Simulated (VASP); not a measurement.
# As3Se (Pm-3m) in VASP: relaxation of cell and atoms with PBE

Aim: the relaxation of cell and atoms of As3Se with PBE.

All numbers are computed with VASP 6.6.1; they aren't measurements. Logs are shortened: lines on timing, memory, paths and dates and some standing lists are left out, and cuts for length are marked.

## 1. The cell of the first run

The structure is cubic, space group Pm-3m (No. 221). The conventional cell has a = 4.546 Å, b = 4.546 Å, c = 4.546 Å, α = 90.00°, β = 90.00°, γ = 90.00°. Within 4.2 Å of As (site symmetry 4/mmm) lie 8 As at 3.21 Å and 4 Se at 3.21 Å. Se (site symmetry m-3m) has 12 As at 3.21 Å within 4.2 Å.

The cell was generated, and may not be a known phase.

## 2. Relaxation of cell and atoms, PBE

INCAR reads:

```
PREC = Accurate ; ENCUT = 500
EDIFF = 1E-7 ; ISMEAR = 0
SIGMA = 0.2 ; LREAL = False
LASPH = True ; NELM = 120
ALGO = Normal ; ISIF = 3
LWAVE = False ; LCHARG = False
GGA = PE ; IBRION = 2
NSW = 36 ; EDIFFG = -0.08
GGA_COMPAT = False ; NELMIN = 4
```

KPOINTS reads:

```
Automatic mesh
0
Gamma
  4 4 4
```

POSCAR reads:

```
As3Se
1.0
    4.5462502100      0.0000000000      0.0000000000
    0.0000000000      4.5462502100      0.0000000000
    0.0000000000      0.0000000000      4.5462502100
As Se
3 1
Direct
    0.0000000000      0.5000000000      0.5000000000
    0.5000000000      0.0000000000      0.5000000000
    0.5000000000      0.5000000000      0.0000000000
    0.0000000000      0.0000000000      0.0000000000
```

Potentials or basis: VASP PAW PBE potentials, release 64 (As, Se).

Run with:

```sh
cat potpaw_PBE.64/As/POTCAR potpaw_PBE.64/Se/POTCAR > POTCAR
mpirun -np 1 vasp_std > vasp.out
```

OUTCAR:

```text
PREC = Accurate
   ENCUT = 500
   EDIFF = 1E-7
   ISMEAR = 0
   LREAL = False
   LASPH = True
   NELM = 120
   ISIF = 3
   GGA = PE
   IBRION = 2
   NSW = 36
   EDIFFG = -0.08
   NELMIN = 4

 ion  position               nearest neighbor table
   1  0.000  0.500  0.500-
   2  0.500  0.000  0.500-
   3  0.500  0.500  0.000-
   4  0.000  0.000  0.000-

  LATTYP: Found a simple cubic cell.
 ALAT       =     4.5462502100

  Lattice vectors:

 A1 = (   4.5462502100,   0.0000000000,   0.0000000000)
 A2 = (   0.0000000000,   4.5462502100,   0.0000000000)
 A3 = (   0.0000000000,   0.0000000000,   4.5462502100)

Analysis of symmetry for initial positions (statically):
=====================================================================
 Subroutine PRICEL returns:
 Original cell was already a primitive cell.

 Routine SETGRP: Setting up the symmetry group for a
 simple cubic supercell.

 Subroutine GETGRP returns: Found 48 space group operations
 (whereof 48 operations were pure point group operations)
 out of a pool of 48 trial point group operations.

The static configuration has the point symmetry O_h .

Analysis of symmetry for dynamics (positions and initial velocities):
=====================================================================
 Subroutine PRICEL returns:
 Original cell was already a primitive cell.

 Routine SETGRP: Setting up the symmetry group for a
 simple cubic supercell.

 Subroutine GETGRP returns: Found 48 space group operations
 (whereof 48 operations were pure point group operations)
 out of a pool of 48 trial point group operations.

The dynamic configuration has the point symmetry O_h .

 Subroutine INISYM returns: Found 48 space group operations
 (whereof 48 operations are pure point group operations),
 and found     1 'primitive' translations

----------------------------------------------------------------------------------------

                                     Primitive cell

  volume of cell :      93.9637

  direct lattice vectors                    reciprocal lattice vectors
     4.546250210  0.000000000  0.000000000     0.219961497  0.000000000  0.000000000
     0.000000000  4.546250210  0.000000000     0.000000000  0.219961497  0.000000000
     0.000000000  0.000000000  4.546250210     0.000000000  0.000000000  0.219961497

  length of vectors
     4.546250210  4.546250210  4.546250210     0.219961497  0.219961497  0.219961497

  position of ions in fractional coordinates (direct lattice)
     0.000000000  0.500000000  0.500000000
     0.500000000  0.000000000  0.500000000
     0.500000000  0.500000000  0.000000000
     0.000000000  0.000000000  0.000000000

  ion indices of the primitive-cell ions
   primitive index   ion index
                 1           1
                 2           2
                 3           3
                 4           4

----------------------------------------------------------------------------------------

 KPOINTS: Automatic mesh

Automatic generation of k-mesh.
 Grid dimensions read from file:
 generate k-points for:    4    4    4

 Generating k-lattice:

  Cartesian coordinates                     Fractional coordinates (reciprocal lattice)
     0.054990374  0.000000000  0.000000000     0.250000000  0.000000000  0.000000000
     0.000000000  0.054990374  0.000000000     0.000000000  0.250000000  0.000000000
     0.000000000  0.000000000  0.054990374     0.000000000  0.000000000  0.250000000

  Length of vectors
     0.054990374  0.054990374  0.054990374

  Shift w.r.t. Gamma in fractional coordinates (k-lattice)
     0.000000000  0.000000000  0.000000000

 Subroutine IBZKPT returns following result:
 ===========================================

 Found     10 irreducible k-points:

 Following reciprocal coordinates:
            Coordinates               Weight
  0.000000  0.000000  0.000000      1.000000
  0.250000  0.000000  0.000000      6.000000
  0.500000  0.000000  0.000000      3.000000
  0.250000  0.250000  0.000000     12.000000
  0.500000  0.250000  0.000000     12.000000
  0.500000  0.500000  0.000000      3.000000
  0.250000  0.250000  0.250000      8.000000
  0.500000  0.250000  0.250000     12.000000
  0.500000  0.500000  0.250000      6.000000
  0.500000  0.500000  0.500000      1.000000
   k-points           NKPTS =     10   k-points in BZ     NKDIM =     10   number of bands    NBANDS=     14
   number of dos      NEDOS =    301   number of ions     NIONS =      4
   total plane-waves  NPLWV =  46656
   dimension x,y,z NGX =    36 NGY =   36 NGZ =   36
   dimension x,y,z NGXF=    72 NGYF=   72 NGZF=   72
   ions per type =               3   1
   NGX,Y,Z   is equivalent  to a cutoff of  13.16, 13.16, 13.16 a.u.
   NGXF,Y,Z  is equivalent  to a cutoff of  26.33, 26.33, 26.33 a.u.
 SYSTEM =  unknown system
   PREC   = accura    normal or accurate (medium, high low for compatibility)
   ISTART =      0    job   : 0-new  1-cont  2-samecut
   ICHARG =      2    charge: 1-file 2-atom 10-const
   ISPIN  =      1    spin polarized calculation?
   LNONCOLLINEAR =      F non collinear calculations
   LSORBIT =      F    spin-orbit coupling
   LASPH  =      T    aspherical Exc in radial PAW
   ENCUT  =  500.0 eV  36.75 Ry    6.06 a.u.   8.29  8.29  8.29*2*pi/ulx,y,z
   NELM   =    120;   NELMIN=  4; NELMDL= -5     # of ELM steps
   EDIFF  = 0.1E-06   stopping-criterion for ELM
   LREAL  =      F    real-space projection
   EDIFFG = -.8E-01   stopping-criterion for IOM
   NSW    =     36    number of steps for IOM
   IBRION =      2    ionic relax: 0-MD 1-quasi-New 2-CG
   NFREE  =      1    steps in history (QN), initial steepest desc. (CG)
   ISIF   =      3    stress and relaxation
   ISYM   =      2    0-nonsym 1-usesym 2-fastsym
   POTIM  = 0.5000    time-step for ionic-motion
   TEBEG  =    0.0;   TEEND  =   0.0 temperature during run
   PSTRESS=    0.0 pullay stress
   NELECT =      21.0000    total number of electrons
   NUPDOWN=      -1.0000    fix difference up-down
   EMIN   =  10.00;   EMAX   =-10.00  energy-range for DOS
   EFERMI =   0.00;   METHOD = LEGACY
   ISMEAR =     0;   SIGMA  =   0.20  broadening in eV -4-tet -1-fermi 0-gaus
   EFERMI_NEDOS =   21; number of points for ismear=-14 and -15
   IALGO  =     38    algorithm
   IMIX   =      4    mixing-type and parameters
     AMIX     =   0.40;   BMIX     =  1.00
     AMIX_MAG =   1.60;   BMIX_MAG =  1.00
  volume/ion in A,a.u.               =      23.49       158.52
  Fermi-wavevector in a.u.,A,eV,Ry     =   0.993485  1.877414 13.429116  0.987012
  Thomas-Fermi vector in A             =   2.125370
   LORBIT       =      0    0 simple, 1 ext, 2 COOP (PROOUT), +10 PAW based schemes
   GGA     = PE    functional components
   LHFCALC =     F    Hartree Fock is set to
   AEXX    =    0.0000 exact exchange contribution
   IVDW    =     0    specifies the selected vdW correction
   LEPSILON=     F    determine dielectric tensor
   LRPA    =     F    only Hartree local field effects (RPA)
 conjugate gradient relaxation of ions
 non-spin polarized calculation
 Gauss-broadening in eV      SIGMA  =   0.20
  energy-cutoff  :      500.00
  volume of cell :       93.96
 maximum number of plane-waves:      2409
 NGX is ok and might be reduce to    36

--------------------------------------- Ionic step        1  -------------------------------------------

 number of electron      21.0000003 magnetization

 Free energy of the ion-electron system (eV)
  ---------------------------------------------------
  ext. energy  EPLUGINS =         0.00000000
  ---------------------------------------------------
  free energy    TOTEN  =       -14.71132902 eV

  energy without entropy =      -14.66812842  energy(sigma->0) =      -14.68972872

 E-fermi :   4.3325     XC(G=0):  -9.8868

 val. band max:        4.0368425947   @ k =   0.2500   0.2500   0.0000
 cond. band min:       4.3500811363   @ k =   0.5000   0.5000   0.2500
 fundamental gap:      0.3132385416
 Fermi energy:         4.3325024576

 k-point     1 :       0.0000    0.0000    0.0000
  band No.  band energies     occupation
      1      -9.8896      2.00000
      2      -6.5680      2.00000
      3      -4.7210      2.00000
      4      -4.7210      2.00000
      5      -0.4078      2.00000
      6      -0.4078      2.00000
      7      -0.4078      2.00000
      8       3.9139      1.99692
      9       3.9139      1.99692
     10       3.9139      1.99692
     11       4.7594      0.00254
     12       4.7594      0.00254
     13       4.7594      0.00254
     14       8.1057      0.00000

 k-point     2 :       0.2500    0.0000    0.0000
  band No.  band energies     occupation
      1      -9.5815      2.00000
      2      -6.9205      2.00000
      3      -5.3513      2.00000
      4      -4.6503      2.00000
      5       0.0003      2.00000
      6       0.0003      2.00000
      7       1.0799      2.00000
      8       3.0121      2.00000
      9       3.0121      2.00000
     10       3.2089      2.00000
[... 198 lines left out ...]
 POSITION                                       TOTAL-FORCE (eV/Angst)
 -----------------------------------------------------------------------------------
      0.00000      2.12906      2.12906         0.000000      0.000000      0.000000
      2.12906     -0.00000      2.12906        -0.000000      0.000000     -0.000000
      2.12906      2.12906      0.00000        -0.000000      0.000000      0.000000
      0.00000      0.00000      0.00000        -0.000000      0.000000      0.000000
 -----------------------------------------------------------------------------------
    total drift:                                0.000000      0.000000      0.000000

  FREE ENERGIE OF THE ION-ELECTRON SYSTEM (eV)
  ---------------------------------------------------
  free  energy   TOTEN  =       -15.1915713780 eV

  energy  without entropy=      -15.1430034535  energy(sigma->0) =      -15.16728742

--------------------------------------- Ionic step        3  -------------------------------------------

 number of electron      21.0000001 magnetization

 Free energy of the ion-electron system (eV)
  ---------------------------------------------------
  ext. energy  EPLUGINS =         0.00000000
  ---------------------------------------------------
  free energy    TOTEN  =       -15.19856171 eV

  energy without entropy =      -15.14791542  energy(sigma->0) =      -15.17323857

 E-fermi :   6.2496     XC(G=0): -10.6592

 val. band max:        6.2464425517   @ k =   0.5000   0.0000   0.0000
 cond. band min:       6.3657700534   @ k =   0.5000   0.5000   0.2500
 fundamental gap:      0.1193275017
 Fermi energy:         6.2495631118

 k-point     1 :       0.0000    0.0000    0.0000
  band No.  band energies     occupation
      1      -9.3512      2.00000
      2      -4.7947      2.00000
      3      -2.7173      2.00000
      4      -2.7173      2.00000
      5       0.4235      2.00000
      6       0.4235      2.00000
      7       0.4235      2.00000
      8       5.7659      1.99937
      9       5.7659      1.99937
     10       5.7659      1.99937
     11       6.7229      0.00082
     12       6.7229      0.00082
     13       6.7229      0.00082
     14      10.8464      0.00000

 k-point     2 :       0.2500    0.0000    0.0000
  band No.  band energies     occupation
      1      -8.9395      2.00000
      2      -5.5337      2.00000
      3      -3.5858      2.00000
      4      -2.5882      2.00000
      5       0.9039      2.00000
      6       0.9039      2.00000
      7       2.6755      2.00000
      8       4.5325      2.00000
      9       4.5325      2.00000
     10       4.7598      2.00000
[... 160 lines left out ...]
 POSITION                                       TOTAL-FORCE (eV/Angst)
 -----------------------------------------------------------------------------------
      0.00000      2.14306      2.14306         0.000000      0.000000      0.000000
      2.14306     -0.00000      2.14306        -0.000000      0.000000     -0.000000
      2.14306      2.14306      0.00000        -0.000000      0.000000     -0.000000
      0.00000      0.00000      0.00000        -0.000000      0.000000     -0.000000
 -----------------------------------------------------------------------------------
    total drift:                                0.000000      0.000000      0.000000

  FREE ENERGIE OF THE ION-ELECTRON SYSTEM (eV)
  ---------------------------------------------------
  free  energy   TOTEN  =       -15.1985617144 eV

  energy  without entropy=      -15.1479154195  energy(sigma->0) =      -15.17323857

 reached required accuracy - stopping structural energy minimisation
```

It took 43 s on 1 thread of Intel Xeon 8481C, shared host; peak memory 0.21 GiB.

What came out:

```yaml
Free_energy: -15.1986 eV
Relaxed_volume: 19.68 Å³/atom
Relaxed_cell: a = 4.286 Å, b = 4.286 Å, c = 4.286 Å, α = 90.00°, β = 90.00°, γ = 90.00°
Space_group_after_relaxing_to_0.1_Å: Pm-3m (No. 221)
Energy_gained_by_relaxing: 121.8 meV/atom
Ionic_steps: 3
Pressure_after_relaxing: 0.0 GPa
Band_gap_on_the_k_mesh: zero (an odd number of electrons rules out a gap without spin polarisation)
```

The path:
| step | energy change (eV) | largest force (eV/Å) | pressure (GPa) | volume (Å³) |
| --- | --- | --- | --- | --- |
| 1 | 0.0000 | 0.0000 | -8.96 | 93.96 |
| 2 | -0.4802 | 0.0000 | 1.48 | 77.21 |
| 3 | -0.4872 | 0.0000 | 0.01 | 78.74 |

Final structure:
```cif
data_structure
_symmetry_space_group_name_H-M 'P 1'
_symmetry_Int_Tables_number 1
_cell_length_a 4.2861
_cell_length_b 4.2861
_cell_length_c 4.2861
_cell_angle_alpha 90.000
_cell_angle_beta 90.000
_cell_angle_gamma 90.000
_cell_volume 78.74
loop_
_atom_site_label
_atom_site_type_symbol
_atom_site_fract_x
_atom_site_fract_y
_atom_site_fract_z
_atom_site_occupancy
As1 As 0.00000 0.50000 0.50000 1
As2 As 0.50000 0.00000 0.50000 1
As3 As 0.50000 0.50000 0.00000 1
Se1 Se 0.00000 0.00000 0.00000 1
```

Levels at points of the mesh, in eV from the Fermi level:
| k point | band 8 | band 9 | band 10 | band 11 | band 12 | band 13 | band 14 |
| --- | --- | --- | --- | --- | --- | --- | --- |
| (0.00, 0.00, 0.00) | -0.48 | -0.48 | -0.48 | 0.47 | 0.47 | 0.47 | 4.60 |
| (0.50, 0.00, 0.00) | -3.56 | -2.43 | -1.69 | 0.00 | 0.17 | 1.37 | 1.37 |
| (0.50, 0.50, 0.00) | -2.98 | -2.91 | -1.63 | -1.63 | -1.62 | 2.47 | 2.47 |
| (0.50, 0.50, 0.50) | -6.58 | 2.24 | 2.24 | 2.24 | 3.78 | 3.78 | 3.81 |

Caveat: the volume moved by over 15 % at a fixed basis, so the end points are rough; an odd number of electrons without spin polarisation forces a metal; a magnetic or distorted state may lie lower.

The gap in the log of VASP goes by the Fermi energy; the results here count the filled bands.